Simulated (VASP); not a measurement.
# InSe (P3m1) in VASP: a series of runs, part 2 of 2

VASP 6.6.1.

## Step 4: Single point, PBEsol (the distance across one plane changed)

Contents of INCAR:

```
SYSTEM = InSe
ALGO     = Normal         ! electronic algorithm
EDIFF    = 1E-6           ! SCF threshold, eV
ENCUT    = 500            ! plane-wave cutoff, eV
GGA      = PS             ! functional
GGA_COMPAT= .False.      
ISIF     = 2              ! what is computed and relaxed
ISMEAR   = 0              ! smearing method
LASPH    = .True.         ! aspherical terms in the spheres
LCHARG   = .False.        ! write CHGCAR
LREAL    = .False.        ! projectors in reciprocal space
LWAVE    = .False.        ! write WAVECAR
NBANDS   = 69             ! bands
NELM     = 120            ! most SCF steps
PREC     = Accurate       ! precision mode
SIGMA    = 0.03           ! smearing width, eV
```

Contents of KPOINTS:

```
k-points
0
Gamma
  10 10 2
  0 0 0
```

Contents of POSCAR:

```
InSe
1.0
   -1.9999996503     -3.4641010095      0.0000000000
    1.9999996503     -3.4641010095      0.0000000000
    0.0000000000      0.0000000000     26.9500100000
In Se
6 6
Direct
    0.0000000000      0.0000000000      0.7195691309
    0.3333333333      0.3333333333      0.1023767810
    0.6666666667      0.6666666667      0.4109729559
    1.0000000000      1.0000000000      0.8234426033
    0.3333333333      0.3333333333      0.2062502535
    0.6666666667      0.6666666667      0.5148464284
    1.0000000000      1.0000000000      0.3636034431
    0.3333333333      0.3333333333      0.6721996180
    0.6666666667      0.6666666667      0.0550072682
    1.0000000000      1.0000000000      0.5621850817
    0.3333333333      0.3333333333      0.8707812566
    0.6666666667      0.6666666667      0.2535889067
```

Potentials or basis: VASP PAW PBE potentials, release 64 (In_d, Se).

The run is started by

```bash
$ cat potpaw_PBE.64/In_d/POTCAR potpaw_PBE.64/Se/POTCAR > POTCAR
$ mpirun -np 1 vasp_std > vasp.out
```

OUTCAR:

```text
SYSTEM = InSe
   EDIFF = 1E-6
   ENCUT = 500
   GGA = PS
   ISIF = 2
   ISMEAR = 0
   LASPH = .True.
   LREAL = .False.
   NELM = 120
   PREC = Accurate

 ion  position               nearest neighbor table
   1  0.000  0.000  0.720-   8 2.64   8 2.64   8 2.64   4 2.80
   2  0.333  0.333  0.102-   9 2.64   9 2.64   9 2.64   5 2.80
   3  0.667  0.667  0.411-   7 2.64   7 2.64   7 2.64   6 2.80
   4  0.000  0.000  0.823-  11 2.64  11 2.64  11 2.64   1 2.80
   5  0.333  0.333  0.206-  12 2.64  12 2.64  12 2.64   2 2.80
   6  0.667  0.667  0.515-  10 2.64  10 2.64  10 2.64   3 2.80
   7  0.000  0.000  0.364-   3 2.64   3 2.64   3 2.64
   8  0.333  0.333  0.672-   1 2.64   1 2.64   1 2.64
   9  0.667  0.667  0.055-   2 2.64   2 2.64   2 2.64
  10  0.000  0.000  0.562-   6 2.64   6 2.64   6 2.64
  11  0.333  0.333  0.871-   4 2.64   4 2.64   4 2.64
  12  0.667  0.667  0.254-   5 2.64   5 2.64   5 2.64

  LATTYP: Found a hexagonal cell.
 ALAT       =     3.9999993007
 C/A-ratio  =     6.7375036780

  Lattice vectors:

 A1 = (  -1.9999996503,   3.4641010095,   0.0000000000)
[... 1930 lines left out ...]
     68       7.3716      0.00000
     69       7.4343      0.00000

 [... further k-points ...]

------------------------ aborting loop because EDIFF is reached ----------------------------------------

  FORCE on cell =-STRESS in cart. coord.  units (eV):
  Direction    XX          YY          ZZ          XY          YZ          ZX
  --------------------------------------------------------------------------------------
  -------------------------------------------------------------------------------------
  Total        0.7742464      0.7742464     -0.3733800      0.0000000     -0.0000000      0.0000000
  in kB        3.3218527      3.3218527     -1.6019620      0.0000000     -0.0000000      0.0000000
  external PRESSURE =       1.6805811 kB  Pullay stress =       0.0000000 kB

 VOLUME and BASIS-vectors are now :
 -----------------------------------------------------------------------------
  energy-cutoff  :      500.00
  volume of cell :      373.43
      direct lattice vectors                 reciprocal lattice vectors
    -1.999999650 -3.464101010  0.000000000    -0.250000044 -0.144337593  0.000000000
     1.999999650 -3.464101010  0.000000000     0.250000044 -0.144337593  0.000000000
     0.000000000  0.000000000 26.950010000     0.000000000  0.000000000  0.037105738

 POSITION                                       TOTAL-FORCE (eV/Angst)
 -----------------------------------------------------------------------------------
      0.00000      0.00000     19.39240        -0.000000     -0.000000      0.185143
      0.00000     -2.30940      2.75906         0.000000     -0.000000      0.158776
      0.00000     -4.61880     11.07573        -0.000000      0.000000      0.176453
      0.00000      0.00000     22.19179        -0.000000      0.000000     -0.162711
      0.00000     -2.30940      5.55845         0.000000      0.000000     -0.186315
      0.00000     -4.61880     13.87512         0.000000     -0.000000     -0.175682
      0.00000      0.00000      9.79912         0.000000     -0.000000     -0.029243
      0.00000     -2.30940     18.11579         0.000000     -0.000000     -0.031490
      0.00000     -4.61880      1.48245         0.000000      0.000000     -0.047959
      0.00000      0.00000     15.15089        -0.000000      0.000000      0.028731
      0.00000     -2.30940     23.46756        -0.000000     -0.000000      0.052578
      0.00000     -4.61880      6.83422         0.000000     -0.000000      0.031719
 -----------------------------------------------------------------------------------
    total drift:                               -0.000000      0.000000     -0.000232

  FREE ENERGIE OF THE ION-ELECTRON SYSTEM (eV)
  ---------------------------------------------------
  free  energy   TOTEN  =       -46.7464107396 eV

  energy  without entropy=      -46.7464107396  energy(sigma->0) =      -46.74641074
```

stdout:

```text
POSCAR found type information on POSCAR InSe
 POSCAR found :  2 types and      12 ions
 scaLAPACK will be used
 -----------------------------------------------------------------------------
|                                                                             |
|                                                                             |
|     You enforced a specific xc type in the INCAR file but a different       |
|     I HOPE YOU KNOW WHAT YOU ARE DOING!                                     |
|                                                                             |
 -----------------------------------------------------------------------------

 LDA part: xc-table for (Slater+PW92), standard interpolation
 POSCAR, INCAR and KPOINTS ok, starting setup
 FFT: planning ... GRIDC
 FFT: planning ... GRID_SOFT
 FFT: planning ... GRID
 WAVECAR not read
 entering main loop
```

Wall time 24 min (1 thread of Intel Xeon Platinum 8259CL at 2.50GHz (Skylake/Cascade Lake), shared host); peak memory 0.75 GiB.

Results:

| Property | Result |
| --- | --- |
| Free energy | -46.7464 eV |
| Pressure | 0.2 GPa |
| Largest force | 0.186 eV/Å |
| Band gap on the k mesh | 0.68 eV (least direct gap 0.70 eV) |

Forces in eV/Å, atoms in the order of the input:
```
In   0.000  0.000  0.185
In   0.000  0.000  0.159
In   0.000  0.000  0.176
In   0.000  0.000 -0.163
In   0.000  0.000 -0.186
In   0.000  0.000 -0.176
Se   0.000  0.000 -0.029
Se   0.000  0.000 -0.031
Se   0.000  0.000 -0.048
Se   0.000  0.000  0.029
Se   0.000  0.000  0.053
Se   0.000  0.000  0.032
```

Stress tensor (GPa, compression positive):
```
 0.33  0.00  0.00
 0.00  0.33  0.00
 0.00  0.00 -0.16
```

Levels at points of the mesh, in eV from the valence-band top:
| k point | band 55 | band 56 | band 57 | band 58 | band 59 | band 60 |
| --- | --- | --- | --- | --- | --- | --- |
| (0.00, 0.00, 0.00) | -0.92 | -0.62 | -0.16 | 0.80 | 1.21 | 1.74 |
| (0.50, 0.00, 0.00) | -1.53 | -1.49 | -1.36 | 1.40 | 1.42 | 1.68 |
| (0.00, 0.00, 0.50) | -0.92 | -0.75 | -0.03 | 0.68 | 1.32 | 1.70 |
| (0.50, 0.00, 0.50) | -1.52 | -1.48 | -1.37 | 1.40 | 1.42 | 1.70 |

Caveat: the cell differs from its parent crystal (the distance across one plane changed); the PAW data sets were made with another functional, which shifts forces and pressure a little; spin-orbit coupling is left out, which moves the levels of the heavy elements; this functional lacks dispersion, which binds layers or chains, so the pressure and a relaxed spacing across them are unreliable. A k mesh can miss the band edges.

## Step 5: Overview

| cell | gap on the mesh (eV) | pressure (GPa) | largest force (eV/Å) |
| --- | --- | --- | --- |
| a = 4.000, b = 4.000, c = 29.450 Å, angles 90.0, 90.0, 60.0°, 12 atoms | 0.76 | 0.2 | 0.19 |
| a = 4.000, b = 4.000, c = 24.650 Å, angles 90.0, 90.0, 60.0°, 12 atoms | 0.24 | 0.5 | 0.22 |
| a = 4.000, b = 4.000, c = 26.950 Å, angles 90.0, 90.0, 60.0°, 12 atoms | 0.68 | 0.2 | 0.19 |

Alike in all rows: task single point; level PBEsol; potentials or basis VASP PAW PBE potentials, release 64 (In_d, Se); no spin polarisation; k mesh 10 × 10 × 2; cutoff (eV) 500; smearing gaussian 0.03 eV.

Caveats: the PAW data sets were made with another functional, which shifts forces and pressure a little; spin-orbit coupling is left out, which moves the levels of the heavy elements; this functional lacks dispersion, which binds layers or chains, so the pressure and a relaxed spacing across them are unreliable (at least some runs).

Total energies depend on the potentials used, so only differences within one code and one set of settings carry meaning.
